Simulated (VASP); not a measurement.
# Rb2ZrH4 (I-42m) in VASP: a series of runs, part 2 of 2

VASP 6.6.1.

### Step 4. Single point, PBE

This run uses another cell than the first one, of 26.39 Å³/atom.

File INCAR:

```
ALGO = Normal
EDIFF = 1E-6
ENCUT = 500
GGA = PE
GGA_COMPAT = F
ISIF = 2
ISMEAR = 0
LASPH = T
LCHARG = T
LELF = T
LREAL = F
LVHAR = T
LWAVE = F
NBANDS = 26
NELM = 120
PREC = Accurate
SIGMA = 0.15
```

File KPOINTS:

```
k-points
0
Gamma
  3 3 3
```

File POSCAR:

```
Rb2ZrH4
1.0
   -3.5233023370      3.5233023370      3.7206363226
    3.5233023370     -3.5233023370      3.7206363226
    3.5233023370      3.5233023370     -3.7206363226
Rb Zr H
2 1 4
Direct
    0.0000000000      0.5000000000      0.5000000000
    0.5000000000      0.0000000000      0.5000000000
    0.0000000000      0.0000000000      0.0000000000
    0.3124870609      0.3124870609      0.3195594660
    0.6875129391      0.0070724052      0.0000000000
    0.9929275948      0.9929275948      0.6804405340
    0.0070724052      0.6875129391      0.0000000000
```

Potentials or basis: VASP PAW PBE potentials, release 64 (Rb_sv, Zr_sv, H).

Command:

```sh
$ cat potpaw_PBE.64/Rb_sv/POTCAR potpaw_PBE.64/Zr_sv/POTCAR potpaw_PBE.64/H/POTCAR > POTCAR
$ mpirun -np 1 vasp_std > vasp.out
```

OUTCAR:

```text
EDIFF = 1E-6
   ENCUT = 500
   GGA = PE
   ISIF = 2
   ISMEAR = 0
   LASPH = T
   LREAL = F
   NELM = 120
   PREC = Accurate

 ion  position               nearest neighbor table
   1  0.000  0.500  0.500-   7 2.88   5 2.88   6 2.88   4 2.88   3 3.52   3 3.52   2 3.72   2 3.72
                             2 4.98   2 4.98   2 4.98   2 4.98
   2  0.500  0.000  0.500-   5 2.88   7 2.88   6 2.88   4 2.88   3 3.52   3 3.52   1 3.72   1 3.72
                             1 4.98   1 4.98   1 4.98   1 4.98
   3  0.000  0.000  0.000-   6 1.96   4 1.96   5 1.96   7 1.96   1 3.52   2 3.52   1 3.52   2 3.52

   4  0.312  0.312  0.320-   3 1.96   2 2.88   1 2.88
   5  0.688  0.007  0.000-   3 1.96   1 2.88   2 2.88
   6  0.993  0.993  0.680-   3 1.96   2 2.88   1 2.88
   7  0.007  0.688  0.000-   3 1.96   2 2.88   1 2.88

  LATTYP: Found a body centered tetragonal cell.
 ALAT       =     7.0466046740
 C/A-ratio  =     1.0560082464

  Lattice vectors:

 A1 = (  -3.5233023370,   3.5233023370,   3.7206363226)
 A2 = (   3.5233023370,  -3.5233023370,   3.7206363226)
 A3 = (   3.5233023370,   3.5233023370,  -3.7206363226)

[... 169 lines left out ...]
 cond. band min:       1.5085758460   @ k =   0.3333   0.3333  -0.0000
 fundamental gap:      0.1125479707
 Fermi energy:         1.4998888139

 k-point     1 :       0.0000    0.0000    0.0000
  band No.  band energies     occupation
      1     -48.1604      2.00000
      2     -27.1550      2.00000
      3     -27.0916      2.00000
      4     -26.3141      2.00000
      5     -26.2013      2.00000
      6     -26.2013      2.00000
[... 163 lines left out ...]
     25       5.6120      0.00000
     26       5.6120      0.00000

------------------------ aborting loop because EDIFF is reached ----------------------------------------

  FORCE on cell =-STRESS in cart. coord.  units (eV):
  Direction    XX          YY          ZZ          XY          YZ          ZX
  --------------------------------------------------------------------------------------
  -------------------------------------------------------------------------------------
  Total        0.6732313      0.6732313      0.1546253      0.0000000      0.0000000      0.0000000
  in kB        5.8384540      5.8384540      1.3409547      0.0000000      0.0000000      0.0000000
  external PRESSURE =       4.3392875 kB  Pullay stress =       0.0000000 kB

 VOLUME and BASIS-vectors are now :
 -----------------------------------------------------------------------------
  energy-cutoff  :      500.00
  volume of cell :      184.75
      direct lattice vectors                 reciprocal lattice vectors
    -3.523302337  3.523302337  3.720636323     0.000000000  0.141912318  0.134385615
     3.523302337 -3.523302337  3.720636323     0.141912318  0.000000000  0.134385615
     3.523302337  3.523302337 -3.720636323     0.141912318  0.141912318  0.000000000

 POSITION                                       TOTAL-FORCE (eV/Angst)
 -----------------------------------------------------------------------------------
      3.52330      0.00000      0.00000        -0.000000      0.000000     -0.000000
      0.00000      3.52330      0.00000        -0.000000     -0.000000     -0.000000
      0.00000      0.00000      0.00000        -0.000000      0.000000     -0.000000
      1.12590      1.12590      1.13634         0.030460      0.030460      0.020006
     -2.39740      2.39740      2.58430         0.030460     -0.030460     -0.020006
      2.39740      2.39740      4.85697        -0.030460     -0.030460      0.020006
      2.39740     -2.39740      2.58430        -0.030460      0.030460     -0.020006
 -----------------------------------------------------------------------------------
    total drift:                                0.000001      0.000001      0.000001

  FREE ENERGIE OF THE ION-ELECTRON SYSTEM (eV)
  ---------------------------------------------------
  free  energy   TOTEN  =       -22.2837194147 eV

  energy  without entropy=      -22.1984349089  energy(sigma->0) =      -22.24107716
```

Wall time 29 s (1 thread of Intel Xeon 8481C, shared host); peak memory 0.33 GiB.

Results:

```yaml
Free_energy: -22.2837 eV
Pressure: 0.4 GPa
Largest_force: 0.047 eV/Å
Band_gap_on_the_k_mesh: zero (bands 17 and 18 overlap by 0.39 eV)
```

Forces in eV/Å, atoms in the order of the input:
```
Rb   0.000  0.000  0.000
Rb   0.000  0.000  0.000
Zr   0.000  0.000  0.000
H    0.030  0.030  0.020
H    0.030 -0.030 -0.020
H   -0.030 -0.030  0.020
H   -0.030  0.030 -0.020
```

Stress tensor (GPa, compression positive):
```
0.58 0.00 0.00
0.00 0.58 0.00
0.00 0.00 0.13
```

Caveat: the k points lie up to 0.41 Å⁻¹ apart.

### Step 5. Relaxation of cell and atoms, PBE

This run uses another cell than the first one, of 18.47 Å³/atom.

File INCAR:

```
SYSTEM = Rb2ZrH4
PREC = Accurate
ENCUT = 500
EDIFF = 1E-7
ISMEAR = 0
SIGMA = 0.15
LREAL = .False.
LASPH = .True.
NELM = 120
ALGO = Normal
ISIF = 3
LWAVE = .False.
LCHARG = .False.
GGA = PE
IBRION = 2
NSW = 36
EDIFFG = -0.08
GGA_COMPAT = .False.
NELMIN = 4
```

File KPOINTS:

```
Automatic mesh
0
Gamma
  3 3 3
  0 0 0
```

File POSCAR:

```
Rb2ZrH4
1.0
   -2.5241944800      2.5241944800      5.0728353800
    2.5241944800     -2.5241944800      5.0728353800
    2.5241944800      2.5241944800     -5.0728353800
Rb Zr H
2 1 4
Direct
    0.7500000000      0.2500000000      0.5000000000
    0.2500000000      0.7500000000      0.5000000000
    0.0000000000      0.0000000000      0.0000000000
    0.4000000100      0.4000000100      0.5400000200
    0.5999999900      0.1400000200      0.0000000000
    0.8599999800      0.8599999800      0.4599999800
    0.1400000200      0.5999999900      0.0000000000
```

Potentials or basis: VASP PAW PBE potentials, release 64 (Rb_sv, Zr_sv, H).

Command:

```sh
$ cat potpaw_PBE.64/Rb_sv/POTCAR potpaw_PBE.64/Zr_sv/POTCAR potpaw_PBE.64/H/POTCAR > POTCAR
$ mpirun -np 1 vasp_std > vasp.out
```

OUTCAR:

```text
SYSTEM = Rb2ZrH4
   PREC = Accurate
   ENCUT = 500
   EDIFF = 1E-7
   ISMEAR = 0
   LREAL = .False.
   LASPH = .True.
   NELM = 120
   ISIF = 3
   GGA = PE
   IBRION = 2
   NSW = 36
   EDIFFG = -0.08
   NELMIN = 4

 ion  position               nearest neighbor table
   1  0.750  0.250  0.500-   4 2.17   7 2.17   5 2.17   6 2.17   2 3.57   2 3.57   2 3.57   2 3.57
                             3 3.58   3 3.58   3 3.58   3 3.58   2 5.07   2 5.07
   2  0.250  0.750  0.500-   4 2.17   5 2.17   7 2.17   6 2.17   1 3.57   1 3.57   1 3.57   1 3.57
                             3 3.58   3 3.58   3 3.58   3 3.58   1 5.07   1 5.07
   3  0.000  0.000  0.000-   6 2.34   4 2.34   7 2.34   5 2.34   1 3.58   2 3.58   1 3.58   2 3.58
                             2 3.58   1 3.58   2 3.58   1 3.58
   4  0.400  0.400  0.540-   1 2.17   2 2.17   3 2.34
   5  0.600  0.140  0.000-   1 2.17   2 2.17   3 2.34
   6  0.860  0.860  0.460-   1 2.17   2 2.17   3 2.34
   7  0.140  0.600  0.000-   2 2.17   1 2.17   3 2.34

  LATTYP: Found a body centered tetragonal cell.
 ALAT       =     5.0483889600
 C/A-ratio  =     2.0096848401

  Lattice vectors:

 A1 = (  -2.5241944800,   2.5241944800,   5.0728353800)
 A2 = (   2.5241944800,  -2.5241944800,   5.0728353800)
 A3 = (   2.5241944800,   2.5241944800,  -5.0728353800)

Analysis of symmetry for initial positions (statically):
=====================================================================
 Subroutine PRICEL returns:
 Original cell was already a primitive cell.

 Routine SETGRP: Setting up the symmetry group for a
 body centered tetragonal supercell.

 Subroutine GETGRP returns: Found  8 space group operations
 (whereof  8 operations were pure point group operations)
 out of a pool of 16 trial point group operations.

The static configuration has the point symmetry D_2d.

Analysis of symmetry for dynamics (positions and initial velocities):
=====================================================================
 Subroutine PRICEL returns:
 Original cell was already a primitive cell.

 Routine SETGRP: Setting up the symmetry group for a
 body centered tetragonal supercell.

 Subroutine GETGRP returns: Found  8 space group operations
 (whereof  8 operations were pure point group operations)
 out of a pool of 16 trial point group operations.

The dynamic configuration has the point symmetry D_2d.

 Subroutine INISYM returns: Found  8 space group operations
 (whereof  8 operations are pure point group operations),
 and found     1 'primitive' translations

----------------------------------------------------------------------------------------

                                     Primitive cell

  volume of cell :     129.2875

  direct lattice vectors                    reciprocal lattice vectors
    -2.524194480  2.524194480  5.072835380     0.000000000  0.198082994  0.098564208
     2.524194480 -2.524194480  5.072835380     0.198082994  0.000000000  0.098564208
     2.524194480  2.524194480 -5.072835380     0.198082994  0.198082994  0.000000000

  length of vectors
     6.202964963  6.202964963  6.202964963     0.221250481  0.221250481  0.280131657

  position of ions in fractional coordinates (direct lattice)
     0.750000000  0.250000000  0.500000000
     0.250000000  0.750000000  0.500000000
     0.000000000  0.000000000  0.000000000
     0.400000010  0.400000010  0.540000020
     0.599999990  0.140000020  0.000000000
[... 42 lines left out ...]
  0.333333 -0.000000  0.000000      8.000000
  0.333333  0.333333  0.000000      8.000000
 -0.333333  0.333333  0.000000      4.000000
 -0.333333  0.333333  0.333333      4.000000
 -0.333333 -0.333333  0.333333      2.000000
   k-points           NKPTS =      6   k-points in BZ     NKDIM =      6   number of bands    NBANDS=     21
   number of dos      NEDOS =    301   number of ions     NIONS =      7
   total plane-waves  NPLWV = 110592
   dimension x,y,z NGX =    48 NGY =   48 NGZ =   48
   dimension x,y,z NGXF=    96 NGYF=   96 NGZF=   96
   ions per type =               2   1   4
   NGX,Y,Z   is equivalent  to a cutoff of  12.86, 12.86, 12.86 a.u.
   NGXF,Y,Z  is equivalent  to a cutoff of  25.73, 25.73, 25.73 a.u.
 SYSTEM =  Rb2ZrH4
   PREC   = accura    normal or accurate (medium, high low for compatibility)
   ISTART =      0    job   : 0-new  1-cont  2-samecut
   ICHARG =      2    charge: 1-file 2-atom 10-const
   ISPIN  =      1    spin polarized calculation?
   LNONCOLLINEAR =      F non collinear calculations
   LSORBIT =      F    spin-orbit coupling
   LASPH  =      T    aspherical Exc in radial PAW
   ENCUT  =  500.0 eV  36.75 Ry    6.06 a.u.  11.31 11.31 11.31*2*pi/ulx,y,z
   NELM   =    120;   NELMIN=  4; NELMDL= -5     # of ELM steps
   EDIFF  = 0.1E-06   stopping-criterion for ELM
   LREAL  =      F    real-space projection
   EDIFFG = -.8E-01   stopping-criterion for IOM
   NSW    =     36    number of steps for IOM
   IBRION =      2    ionic relax: 0-MD 1-quasi-New 2-CG
   NFREE  =      1    steps in history (QN), initial steepest desc. (CG)
   ISIF   =      3    stress and relaxation
   ISYM   =      2    0-nonsym 1-usesym 2-fastsym
   POTIM  = 0.5000    time-step for ionic-motion
   TEBEG  =    0.0;   TEEND  =   0.0 temperature during run
   PSTRESS=    0.0 pullay stress
   NELECT =      34.0000    total number of electrons
   NUPDOWN=      -1.0000    fix difference up-down
   EMIN   =  10.00;   EMAX   =-10.00  energy-range for DOS
   EFERMI =   0.00;   METHOD = LEGACY
   ISMEAR =     0;   SIGMA  =   0.15  broadening in eV -4-tet -1-fermi 0-gaus
   EFERMI_NEDOS =   21; number of points for ismear=-14 and -15
   IALGO  =     38    algorithm
   IMIX   =      4    mixing-type and parameters
     AMIX     =   0.40;   BMIX     =  1.00
     AMIX_MAG =   1.60;   BMIX_MAG =  1.00
  volume/ion in A,a.u.               =      18.47       124.64
  Fermi-wavevector in a.u.,A,eV,Ry     =   1.048856  1.982050 14.967741  1.100098
  Thomas-Fermi vector in A             =   2.183794
   LORBIT       =      0    0 simple, 1 ext, 2 COOP (PROOUT), +10 PAW based schemes
   GGA     = PE    functional components
   LHFCALC =     F    Hartree Fock is set to
   AEXX    =    0.0000 exact exchange contribution
   IVDW    =     0    specifies the selected vdW correction
   LEPSILON=     F    determine dielectric tensor
   LRPA    =     F    only Hartree local field effects (RPA)
 conjugate gradient relaxation of ions
 non-spin polarized calculation
 Gauss-broadening in eV      SIGMA  =   0.15
  energy-cutoff  :      500.00
  volume of cell :      129.29
 maximum number of plane-waves:      3291
 NGX is ok and might be reduce to    48
   NGX = 23   NGY = 23   NGZ = 23

--------------------------------------- Ionic step        1  -------------------------------------------

 number of electron      34.0000000 magnetization

 Free energy of the ion-electron system (eV)
  ---------------------------------------------------
  ext. energy  EPLUGINS =         0.00000000
  ---------------------------------------------------
  free energy    TOTEN  =       -17.73656549 eV

  energy without entropy =      -17.68112790  energy(sigma->0) =      -17.70884669

------------------------ aborting loop because EDIFF is reached ----------------------------------------

  FORCE on cell =-STRESS in cart. coord.  units (eV):
  Direction    XX          YY          ZZ          XY          YZ          ZX
  --------------------------------------------------------------------------------------
  -------------------------------------------------------------------------------------
  Total        5.1410906      5.1410906      6.4546489      0.0000000      0.0000000      0.0000000
  in kB       63.7102715     63.7102715     79.9883655      0.0000000      0.0000000      0.0000000
  external PRESSURE =      69.1363028 kB  Pullay stress =       0.0000000 kB
[... 104 lines left out ...]
  FREE ENERGIE OF THE ION-ELECTRON SYSTEM (eV)
  ---------------------------------------------------
  free  energy   TOTEN  =       -21.1150776813 eV

  energy  without entropy=      -21.0373863897  energy(sigma->0) =      -21.07623204

[... ionic steps 4 to 16 ...]

--------------------------------------- Ionic step       17  -------------------------------------------

 number of electron      34.0000001 magnetization

------------------------ aborting loop because EDIFF is reached ----------------------------------------
[... 77 lines left out ...]
--------------------------------------- Ionic step       19  -------------------------------------------

 number of electron      33.9999998 magnetization

 Free energy of the ion-electron system (eV)
  ---------------------------------------------------
  ext. energy  EPLUGINS =         0.00000000
  ---------------------------------------------------
  free energy    TOTEN  =       -22.43077887 eV

  energy without entropy =      -22.31536688  energy(sigma->0) =      -22.37307287

 E-fermi :   1.0325     XC(G=0):  -6.4249

 val. band max:        1.0283020776   @ k =  -0.3333   0.3333   0.0000
 cond. band min:       1.0332645072   @ k =  -0.3333  -0.3333   0.3333
 fundamental gap:      0.0049624297
 Fermi energy:         1.0325296761

 k-point     1 :       0.0000    0.0000    0.0000
  band No.  band energies     occupation
      1     -48.5736      2.00000
      2     -27.2955      2.00000
      3     -27.2814      2.00000
      4     -26.6767      2.00000
      5     -26.6767      2.00000
      6     -26.5921      2.00000
[... 167 lines left out ...]
  FREE ENERGIE OF THE ION-ELECTRON SYSTEM (eV)
  ---------------------------------------------------
  free  energy   TOTEN  =       -22.4307788687 eV

  energy  without entropy=      -22.3153668765  energy(sigma->0) =      -22.37307287

 reached required accuracy - stopping structural energy minimisation
```

Wall time 15 min (1 thread of Intel Xeon 8481C, shared host); peak memory 0.34 GiB.

Results:

- Free energy: -22.4308 eV
- Relaxed volume: 29.06 Å³/atom
- Relaxed cell: a = 6.722 Å, b = 6.722 Å, c = 6.722 Å, α = 123.18°, β = 123.18°, γ = 84.58°
- Space group after relaxing (to 0.1 Å): I-42m (No. 121)
- Energy gained by relaxing: 670.6 meV/atom
- Ionic steps: 19
- Pressure after relaxing: -0.1 GPa
- Largest force after relaxing: 0.070 eV/Å
- Band gap on the k mesh: zero (bands 17 and 18 overlap by 0.18 eV)

Forces on the atoms (eV/Å):
```
Rb   0.000  0.000  0.000
Rb   0.000  0.000  0.000
Zr   0.000  0.000  0.000
H    0.008  0.008  0.070
H    0.008 -0.008 -0.070
H   -0.008 -0.008  0.070
H   -0.008  0.008 -0.070
```

Step by step:
| step | energy change (eV) | largest force (eV/Å) | pressure (GPa) | volume (Å³) |
| --- | --- | --- | --- | --- |
| 1 | 0.0000 | 2.7737 | 6.91 | 129.29 |
| 2 | -1.7931 | 2.1957 | 2.45 | 144.78 |
| 3 | -3.3785 | 1.5026 | -1.45 | 172.13 |
| 4 | -3.9719 | 0.8538 | -2.68 | 236.70 |
| 5 | -4.0118 | 0.9529 | -2.75 | 220.22 |
| 6 | -4.4435 | 0.2085 | -0.17 | 201.53 |
| 7 | -4.4443 | 0.1871 | -0.31 | 202.25 |
| 8 | -4.4898 | 0.1690 | -0.25 | 199.55 |
| 9 | -4.5842 | 0.1275 | 0.02 | 191.13 |
| 10 | -4.5544 | 0.2157 | 1.18 | 172.79 |
| 11 | -4.6100 | 0.1124 | 0.45 | 183.44 |
| 12 | -4.6352 | 0.1872 | 0.00 | 189.42 |
| 13 | -4.6454 | 0.2665 | -0.44 | 196.04 |
| 14 | -4.6571 | 0.2219 | -0.38 | 197.15 |
| 15 | -4.6806 | 0.0909 | -0.21 | 200.45 |
| 16 | -4.6709 | 0.2895 | 0.21 | 206.86 |
| 17 | -4.6862 | 0.0936 | -0.04 | 202.86 |
| 18 | -4.6884 | 0.0873 | -0.05 | 203.01 |
| 19 | -4.6942 | 0.0704 | -0.08 | 203.45 |

Final structure:
```
Rb Zr H
1.0
    -3.19830    3.19830    4.97226
     3.19830   -3.19830    4.97226
     3.19830    3.19830   -4.97226
Rb Zr H
2 1 4
Direct
  0.75000 0.25000 0.50000
  0.25000 0.75000 0.50000
  0.00000 0.00000 0.00000
  0.27824 0.27824 0.38701
  0.72176 0.10878 0.00000
  0.89122 0.89122 0.61299
  0.10878 0.72176 0.00000
```

Levels at points of the mesh, in eV from the Fermi level:
| k point | band 14 | band 15 | band 16 | band 17 | band 18 | band 19 | band 20 | band 21 |
| --- | --- | --- | --- | --- | --- | --- | --- | --- |
| (0.00, 0.00, 0.00) | -3.83 | -3.45 | -3.45 | -0.19 | 0.19 | 0.74 | 0.74 | 1.08 |

Caveat: the k points lie up to 0.39 Å⁻¹ apart in the final cell; the volume moved by over 15 % at a fixed basis, so the end points are rough; the relaxation stopped at a loose force limit of 0.08 eV/Å, so its end isn't a converged minimum.

### Step 6. Overview

```tsv
task	cell	gap on the mesh (eV)	pressure (GPa)	largest force (eV/Å)
single point	a = 6.978 Å, angles 126.9, 126.9, 78.4°, 7 atoms, atomic positions A	none	0.4	0.02
single point	a = 7.062 Å, angles 127.7, 127.7, 77.1°, 7 atoms, atomic positions B	none	0.2	0.02
single point	a = 6.219 Å, angles 111.0, 111.0, 106.5°, 7 atoms, atomic positions C	none	0.4	0.05
relaxation of cell and atoms	relaxed from a = 6.203 Å, angles 132.0, 132.0, 70.3°, 7 atoms, atomic positions D	none	-0.1	0.07
```

Alike in all rows: level PBE; potentials or basis VASP PAW PBE potentials, release 64 (Rb_sv, Zr_sv, H); no spin polarisation; k mesh 3 × 3 × 3; cutoff (eV) 500; smearing gaussian 0.15 eV.

Caveats: all runs use coarse meshes; the volume moved by over 15 % at a fixed basis, so the end points are rough (at least some runs); the relaxation stopped at a loose force limit of 0.08 eV/Å, so its end isn't a converged minimum (at least some runs).

Absolute energies hang on the potentials; compare differences alone.

The gap in the log of VASP goes by the Fermi energy; the results here count the filled bands.